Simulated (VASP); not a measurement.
Input of a VASP 6.6.1 run:

POSCAR

```
Ga2AsP
1.0
    3.9183897704      0.0000000000      0.0000000000
   -1.9591948852      3.3934250831      0.0000000000
    0.0000000000      0.0000000000      6.4588142234
P As Ga
1 1 2
Direct
    0.6666666667      0.3333333333     -0.0001326267
    0.3333333333      0.6666666667      0.4988408442
    0.6666666667      0.3333333333      0.6329185593
    0.3333333333      0.6666666667      0.1183732232
```

Contents of INCAR.step1:

```
PREC = Accurate ; ENCUT = 520
EDIFF = 1E-5 ; ISMEAR = 0
SIGMA = 0.01 ; LREAL = F
LASPH = T ; NELM = 100
ALGO = Normal ; ISIF = 2
LWAVE = T ; LCHARG = F
GGA = PE ; NBANDS = 26
```

File INCAR.step2:

```
PREC = Accurate ; ENCUT = 520
EDIFF = 1E-6 ; ISMEAR = 0
SIGMA = 0.01 ; LREAL = F
LASPH = T ; NELM = 100
ALGO = Normal ; ISIF = 2
LWAVE = F ; LCHARG = F
GGA = PE ; LHFCALC = T
HFSCREEN = 0.2079 ; PRECFOCK = Normal
ISTART = 1 ; NBANDS = 26
```

File KPOINTS:

```
regular mesh
0
Gamma
  6 6 2
```

Potentials or basis: VASP PAW PBE potentials, release 64 (P, As, Ga_d).

Command:

```sh
$ cat potpaw_PBE.64/P/POTCAR potpaw_PBE.64/As/POTCAR potpaw_PBE.64/Ga_d/POTCAR > POTCAR
$ cp INCAR.step1 INCAR
$ mpirun -np 1 vasp_std > vasp.out
$ cp INCAR.step2 INCAR
$ mpirun -np 1 vasp_std > vasp.out
```

(1) What does it give for the largest force?

(2) Estimate the band gap on the k mesh.

(3) Estimate the pressure.

Answers

(1) 0.028 eV/Å.

(2) 1.66 eV, direct.

(3) 0.4 GPa.

Caveat: the k points lie up to 0.49 Å⁻¹ apart; the PAW data sets were made with another functional, which shifts forces and pressure a little.

The HSE06 single point behind this (4 atoms in its input) needed 42 min of wall time on one MPI rank of Intel Xeon 6975P-C (Granite Rapids). The host was shared with other jobs.
